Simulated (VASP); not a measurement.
# HgTe in VASP: further runs

The runs below take HgTe through single point, with PBEsol.

Everything below comes from runs of VASP 6.6.1. Logs are shortened: lines on timing, memory, paths and dates and some standing lists are left out, and cuts for length are marked.

## Step 1: The cell of the first run

Symmetry: Cmcm, No. 63, orthorhombic system. Conventional cell: a = 6.102 Å, b = 7.070 Å, c = 5.912 Å, α = 90.00°, β = 90.00°, γ = 90.00°. Within 4.1 Å of Hg (site symmetry m2m) lie 6 Te at 3.08 to 3.95 Å and 2 Hg at 3.70 Å. Te (site symmetry m2m) has 6 Hg at 3.08 to 3.95 Å and 6 Te at 4.24 to 4.28 Å within 4.3 Å.

## Step 2: Single point, PBEsol (31.88 Å³/atom)

The input, INCAR:

```
SYSTEM = HgTe
ALGO = Normal
EDIFF = 1E-6
ENCUT = 520
GGA = PS
ISIF = 2
ISMEAR = -1
LASPH = .True.
LCHARG = .True.
LELF = .True.
LREAL = .False.
LVHAR = .True.
LWAVE = .False.
NBANDS = 26
NELM = 60
PREC = Accurate
SIGMA = 0.05
```

The input, KPOINTS:

```
k-points
0
Gamma
  6 6 5
  0 0 0
```

The input, POSCAR:

```
HgTe
1.0
    3.0512097241     -3.5349252628      0.0000000000
    3.0512097241      3.5349252628      0.0000000000
    0.0000000000      0.0000000000      5.9118752236
Hg Te
2 2
Direct
    0.6569500000      0.3430500000      0.2500000000
    0.3430500000      0.6569500000      0.7500000000
    0.2151910000      0.7848090000      0.2500000000
    0.7848090000      0.2151910000      0.7500000000
```

Potentials or basis: VASP PAW PBE potentials, release 64 (Hg, Te).

The run is started by

```
> cat potpaw_PBE.64/Hg/POTCAR potpaw_PBE.64/Te/POTCAR > POTCAR
> mpirun -np 1 vasp_std > vasp.out
```

OUTCAR:

```text
SYSTEM = HgTe
   EDIFF = 1E-6
   ENCUT = 520
   GGA = PS
   ISIF = 2
   ISMEAR = -1
   LASPH = .True.
   LREAL = .False.
   NELM = 60
   PREC = Accurate

 ion  position               nearest neighbor table
   1  0.657  0.343  0.250-   3 3.08   3 3.08   4 3.09   4 3.09   3 3.12   2 3.70   2 3.70
   2  0.343  0.657  0.750-   4 3.08   4 3.08   3 3.09   3 3.09   4 3.12   1 3.70   1 3.70
   3  0.215  0.785  0.250-   1 3.08   1 3.08   2 3.09   2 3.09   1 3.12
   4  0.785  0.215  0.750-   2 3.08   2 3.08   1 3.09   1 3.09   2 3.12

  LATTYP: Found a base centered orthorhombic cell.
 ALAT       =     6.1024194482
 B/A-ratio  =     1.1585323798
 C/A-ratio  =     0.9687756264

  Lattice vectors:

 A1 = (   3.0512097241,  -3.5349252628,   0.0000000000)
 A2 = (   3.0512097241,   3.5349252628,   0.0000000000)
 A3 = (   0.0000000000,   0.0000000000,   5.9118752236)

Analysis of symmetry for initial positions (statically):
=====================================================================
 Subroutine PRICEL returns:
 Original cell was already a primitive cell.

 Routine SETGRP: Setting up the symmetry group for a
 base centered orthorhombic supercell.

 Subroutine GETGRP returns: Found  8 space group operations
 (whereof  4 operations were pure point group operations)
 out of a pool of  8 trial point group operations.

The static configuration has the point symmetry C_2h.
 The point group associated with its full space group is D_2h.

Analysis of symmetry for dynamics (positions and initial velocities):
=====================================================================
 Subroutine PRICEL returns:
 Original cell was already a primitive cell.

 Routine SETGRP: Setting up the symmetry group for a
 base centered orthorhombic supercell.

 Subroutine GETGRP returns: Found  8 space group operations
 (whereof  4 operations were pure point group operations)
 out of a pool of  8 trial point group operations.

The dynamic configuration has the point symmetry C_2h.
 The point group associated with its full space group is D_2h.

 Subroutine INISYM returns: Found  8 space group operations
 (whereof  4 operations are pure point group operations),
 and found     1 'primitive' translations

----------------------------------------------------------------------------------------

                                     Primitive cell

  volume of cell :     127.5286

  direct lattice vectors                    reciprocal lattice vectors
     3.051209724 -3.534925263  0.000000000     0.163869431 -0.141445706  0.000000000
     3.051209724  3.534925263  0.000000000     0.163869431  0.141445706  0.000000000
     0.000000000  0.000000000  5.911875224     0.000000000  0.000000000  0.169151067

  length of vectors
     4.669644247  4.669644247  5.911875224     0.216471887  0.216471887  0.169151067

  position of ions in fractional coordinates (direct lattice)
     0.656950000  0.343050000  0.250000000
     0.343050000  0.656950000  0.750000000
     0.215191000  0.784809000  0.250000000
     0.784809000  0.215191000  0.750000000

  ion indices of the primitive-cell ions
   primitive index   ion index
                 1           1
                 2           2
                 3           3
                 4           4

----------------------------------------------------------------------------------------

 KPOINTS: k-points

Automatic generation of k-mesh.
 Grid dimensions read from file:
 generate k-points for:    6    6    5

 Generating k-lattice:

  Cartesian coordinates                     Fractional coordinates (reciprocal lattice)
     0.027311572 -0.023574284  0.000000000     0.166666667 -0.000000000  0.000000000
     0.027311572  0.023574284  0.000000000    -0.000000000  0.166666667  0.000000000
     0.000000000  0.000000000  0.033830213     0.000000000  0.000000000  0.200000000

  Length of vectors
     0.036078648  0.036078648  0.033830213

  Shift w.r.t. Gamma in fractional coordinates (k-lattice)
     0.000000000  0.000000000  0.000000000

 Subroutine IBZKPT returns following result:
 ===========================================

 Found     39 irreducible k-points:

 Following reciprocal coordinates:
            Coordinates               Weight
  0.000000  0.000000  0.000000      1.000000
  0.166667  0.000000  0.000000      4.000000
  0.333333  0.000000  0.000000      4.000000
  0.500000 -0.000000  0.000000      2.000000
  0.166667  0.166667  0.000000      2.000000
  0.333333  0.166667  0.000000      4.000000
[... 16 lines left out ...]
  0.333333  0.333333  0.200000      4.000000
  0.500000  0.333333  0.200000      8.000000
 [... further k-points ...]
   k-points           NKPTS =     39   k-points in BZ     NKDIM =     39   number of bands    NBANDS=     26
   number of dos      NEDOS =    301   number of ions     NIONS =      4
   total plane-waves  NPLWV =  62208
   dimension x,y,z NGX =    36 NGY =   36 NGZ =   48
   dimension x,y,z NGXF=    72 NGYF=   72 NGZF=   96
   ions per type =               2   2
   NGX,Y,Z   is equivalent  to a cutoff of  12.82, 12.82, 13.50 a.u.
   NGXF,Y,Z  is equivalent  to a cutoff of  25.63, 25.63, 27.00 a.u.
 SYSTEM =  HgTe
   PREC   = accura    normal or accurate (medium, high low for compatibility)
   ISTART =      0    job   : 0-new  1-cont  2-samecut
   ICHARG =      2    charge: 1-file 2-atom 10-const
   ISPIN  =      1    spin polarized calculation?
   LNONCOLLINEAR =      F non collinear calculations
   LSORBIT =      F    spin-orbit coupling
   LASPH  =      T    aspherical Exc in radial PAW
   ENCUT  =  520.0 eV  38.22 Ry    6.18 a.u.   8.68  8.68 10.99*2*pi/ulx,y,z
   NELM   =     60;   NELMIN=  2; NELMDL= -5     # of ELM steps
   EDIFF  = 0.1E-05   stopping-criterion for ELM
   LREAL  =      F    real-space projection
   EDIFFG = 0.1E-04   stopping-criterion for IOM
   NSW    =      0    number of steps for IOM
   IBRION =     -1    ionic relax: 0-MD 1-quasi-New 2-CG
   NFREE  =      0    steps in history (QN), initial steepest desc. (CG)
   ISIF   =      2    stress and relaxation
   ISYM   =      2    0-nonsym 1-usesym 2-fastsym
   POTIM  = 0.5000    time-step for ionic-motion
   TEBEG  =    0.0;   TEEND  =   0.0 temperature during run
   PSTRESS=    0.0 pullay stress
   NELECT =      36.0000    total number of electrons
   NUPDOWN=      -1.0000    fix difference up-down
   EMIN   =  10.00;   EMAX   =-10.00  energy-range for DOS
   EFERMI =   0.00;   METHOD = LEGACY
   ISMEAR =    -1;   SIGMA  =   0.05  broadening in eV -4-tet -1-fermi 0-gaus
   EFERMI_NEDOS =   21; number of points for ismear=-14 and -15
   IALGO  =     38    algorithm
   IMIX   =      4    mixing-type and parameters
     AMIX     =   0.40;   BMIX     =  1.00
     AMIX_MAG =   1.60;   BMIX_MAG =  1.00
  volume/ion in A,a.u.               =      31.88       215.15
  Fermi-wavevector in a.u.,A,eV,Ry     =   1.073923  2.029420 15.691744  1.153311
  Thomas-Fermi vector in A             =   2.209736
   LORBIT       =      0    0 simple, 1 ext, 2 COOP (PROOUT), +10 PAW based schemes
   GGA     = PS    functional components
   LHFCALC =     F    Hartree Fock is set to
   AEXX    =    0.0000 exact exchange contribution
   IVDW    =     0    specifies the selected vdW correction
   LEPSILON=     F    determine dielectric tensor
   LRPA    =     F    only Hartree local field effects (RPA)
 non-spin polarized calculation
  energy-cutoff  :      520.00
  volume of cell :      127.53
 maximum number of plane-waves:      3460
   NGX = 17   NGY = 17   NGZ = 21

 number of electron      35.9999997 magnetization

 Free energy of the ion-electron system (eV)
  ---------------------------------------------------
  ext. energy  EPLUGINS =         0.00000000
  ---------------------------------------------------
  free energy    TOTEN  =        -8.02298329 eV

  energy without entropy =       -8.00844505  energy(sigma->0) =       -8.01571417

 E-fermi :   3.0641     XC(G=0):  -9.4799

 val. band max:        3.0436643599   @ k =   0.3333   0.3333   0.0000
 cond. band min:       3.1144558707   @ k =   0.3333   0.1667   0.4000
 fundamental gap:      0.0707915107
 Fermi energy:         3.0640750725

 k-point     1 :       0.0000    0.0000    0.0000
  band No.  band energies     occupation
      1      -8.3703      2.00000
      2      -7.3981      2.00000
      3      -3.4502      2.00000
      4      -3.3658      2.00000
      5      -3.3388      2.00000
      6      -3.2869      2.00000
[... 18 lines left out ...]
     25      10.0267      0.00000
     26      10.3388      0.00000

 k-point     2 :       0.1667    0.0000    0.0000
  band No.  band energies     occupation
      1      -8.2573      2.00000
      2      -7.3858      2.00000
      3      -3.4956      2.00000
      4      -3.3961      2.00000
      5      -3.3738      2.00000
      6      -3.2654      2.00000
[... 18 lines left out ...]
     25       9.9954      0.00000
     26      10.3519      0.00000

 k-point     3 :       0.3333    0.0000    0.0000
  band No.  band energies     occupation
      1      -7.9626      2.00000
      2      -7.4170      2.00000
      3      -3.5717      2.00000
      4      -3.4621      2.00000
      5      -3.3890      2.00000
      6      -3.3316      2.00000
[... 18 lines left out ...]
     25       9.6107      0.00000
     26       9.9872      0.00000

 k-point     4 :       0.5000   -0.0000    0.0000
  band No.  band energies     occupation
      1      -7.6591      2.00000
      2      -7.5826      2.00000
      3      -3.5975      2.00000
      4      -3.4962      2.00000
      5      -3.4065      2.00000
      6      -3.3966      2.00000
[... 18 lines left out ...]
     25       8.4943      0.00000
     26       9.7091      0.00000

 k-point     5 :       0.1667    0.1667    0.0000
  band No.  band energies     occupation
      1      -8.0999      2.00000
      2      -7.3739      2.00000
      3      -3.5595      2.00000
      4      -3.4781      2.00000
      5      -3.4056      2.00000
      6      -3.2534      2.00000
[... 18 lines left out ...]
     25      10.0181      0.00000
     26      10.2898      0.00000

 k-point     6 :       0.3333    0.1667    0.0000
  band No.  band energies     occupation
      1      -7.8154      2.00000
      2      -7.4490      2.00000
      3      -3.5832      2.00000
      4      -3.5028      2.00000
      5      -3.4271      2.00000
      6      -3.2988      2.00000
[... 427 lines left out ...]
 k-point    21 :      -0.3333    0.1667    0.2000
  band No.  band energies     occupation
      1      -7.9080      2.00000
      2      -7.4312      2.00000
      3      -3.5249      2.00000
      4      -3.4583      2.00000
      5      -3.3521      2.00000
      6      -3.2889      2.00000
[... 18 lines left out ...]
     25       9.5516      0.00000
     26      10.6741      0.00000

 k-point    22 :      -0.1667    0.1667    0.2000
  band No.  band energies     occupation
      1      -8.1169      2.00000
      2      -7.4397      2.00000
      3      -3.5168      2.00000
      4      -3.4156      2.00000
      5      -3.3333      2.00000
      6      -3.2868      2.00000
[... 18 lines left out ...]
     25       9.7789      0.00000
     26      10.6004      0.00000

 k-point    23 :       0.3333    0.3333    0.2000
  band No.  band energies     occupation
      1      -7.5789      2.00000
      2      -7.5133      2.00000
      3      -3.4712      2.00000
      4      -3.4496      2.00000
      5      -3.4014      2.00000
      6      -3.3860      2.00000
[... 18 lines left out ...]
     25       9.8774      0.00000
     26      10.3367      0.00000

 k-point    24 :       0.5000    0.3333    0.2000
  band No.  band energies     occupation
      1      -7.6600      2.00000
      2      -7.4751      2.00000
      3      -3.4413      2.00000
      4      -3.4043      2.00000
      5      -3.3683      2.00000
      6      -3.3243      2.00000
[... 18 lines left out ...]
     25      10.7125      0.00000
     26      10.9982      0.00000

 [... further k-points ...]
[... 5 lines left out ...]
  --------------------------------------------------------------------------------------
  -------------------------------------------------------------------------------------
  Total       -4.3734105     -3.3376559     -4.4184192      0.0000000      0.0000000      0.0000000
  in kB      -54.9443793    -41.9319043    -55.5098364      0.0000000      0.0000000      0.0000000
  external PRESSURE =     -50.7953733 kB  Pullay stress =       0.0000000 kB

 VOLUME and BASIS-vectors are now :
 -----------------------------------------------------------------------------
  energy-cutoff  :      520.00
  volume of cell :      127.53
      direct lattice vectors                 reciprocal lattice vectors
     3.051209724 -3.534925263  0.000000000     0.163869431 -0.141445706  0.000000000
     3.051209724  3.534925263  0.000000000     0.163869431  0.141445706  0.000000000
     0.000000000  0.000000000  5.911875224     0.000000000  0.000000000  0.169151067

 POSITION                                       TOTAL-FORCE (eV/Angst)
 -----------------------------------------------------------------------------------
      3.05121     -1.10961      1.47797         0.000000      0.027433     -0.000000
      3.05121      1.10961      4.43391         0.000000     -0.027433     -0.000000
      3.05121      2.01356      1.47797         0.000000     -0.323035     -0.000000
      3.05121     -2.01356      4.43391         0.000000      0.323035      0.000000
 -----------------------------------------------------------------------------------
    total drift:                               -0.000000      0.000000     -0.000000

  FREE ENERGIE OF THE ION-ELECTRON SYSTEM (eV)
  ---------------------------------------------------
  free  energy   TOTEN  =        -8.0229832865 eV

  energy  without entropy=       -8.0084450547  energy(sigma->0) =       -8.01571417
```

Run time: 50 s. Hardware: 1 thread of Intel Xeon 6975P-C (Granite Rapids), shared host; peak memory 0.3 GiB.

Results:

```
Free energy            : -8.0230 eV
Pressure               : -5.1 GPa
Largest force          : 0.323 eV/Å
Band gap on the k mesh : zero (bands 18 and 19 overlap by 1.83 eV)
```

Forces on the atoms (eV/Å):
```
Hg   0.000  0.027  0.000
Hg   0.000 -0.027  0.000
Te   0.000 -0.323  0.000
Te   0.000  0.323  0.000
```

Caveat: the cell stands under tension; the PAW data sets were made with another functional, which shifts forces and pressure a little; spin-orbit coupling is left out, which moves the levels of the heavy elements.

(Part 1 of 2 ends here.)
